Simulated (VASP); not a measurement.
Wanted: the native input for a VASP 6.6.1 run.

| Item | Value |
| --- | --- |
| Task | single point |
| Functional | PBE |
| Potentials or basis | VASP PAW PBE potentials, release 64 (Si, N) |
| Cutoff | 520 eV |
| k mesh | 12 × 12 × 12 |
| Occupations | gaussian, width 0.1 eV |
| Spin | no spin polarisation |
| Dipole correction | no |
| Further INCAR settings | ALGO = Normal; EDIFF = 1e-06; NBANDS = 18 |

The structure of Si4N lies in POSCAR:

```
Si4N
1.0
   -2.2111908808      2.5932758544      3.8474288799
    2.2111908808     -2.5932758544      3.8474288799
    2.2111908808      2.5932758544     -3.8474288799
Si N
4 1
Direct
    0.2815949796      0.2815949796      0.0000000000
    0.7184050204      0.7184050204      0.0000000000
    0.8468942253      0.3468942253      0.5000000000
    0.1531057747      0.6531057747      0.5000000000
    0.5000000000      0.5000000000      0.0000000000
```

The cell was generated, and may not be a known phase.

These files were run (other wordings do the same):

INCAR

```
SYSTEM = Si4N
PREC     = Accurate       ! precision mode
ENCUT    = 520            ! plane-wave cutoff, eV
EDIFF    = 1E-6           ! SCF threshold, eV
ISMEAR   = 0              ! smearing method
SIGMA    = 0.1            ! smearing width, eV
LREAL    = .FALSE.        ! projectors in reciprocal space
LASPH    = .TRUE.         ! aspherical terms in the spheres
NELM     = 80             ! most SCF steps
ALGO     = Normal         ! electronic algorithm
ISIF     = 2              ! what is computed and relaxed
LWAVE    = .FALSE.        ! write WAVECAR
LCHARG   = .TRUE.         ! write CHGCAR
GGA      = PE             ! functional
LELF     = .TRUE.         ! ELF
LVHAR    = .TRUE.       
NBANDS   = 18             ! bands
```

KPOINTS

```
regular mesh
0
G
  12 12 12
  0 0 0
```

Potentials or basis: VASP PAW PBE potentials, release 64 (Si, N).

Launch:

```console
$ cat potpaw_PBE.64/Si/POTCAR potpaw_PBE.64/N/POTCAR > POTCAR
$ mpirun -np 1 vasp_std > vasp.out
```

Results of the run:

```yaml
Pressure: -0.1 GPa
Largest_force: 0.005 eV/Å
Band_gap_on_the_k_mesh: zero (an odd number of electrons rules out a gap without spin polarisation)
```

Caveat: an odd number of electrons without spin polarisation forces a metal; a magnetic or distorted state may lie lower.

Run time: 5.9 min on 1 thread of Intel(R) Xeon(R) Platinum 8488C (Sapphire Rapids), with other jobs on the host, peak memory 0.49 GiB.
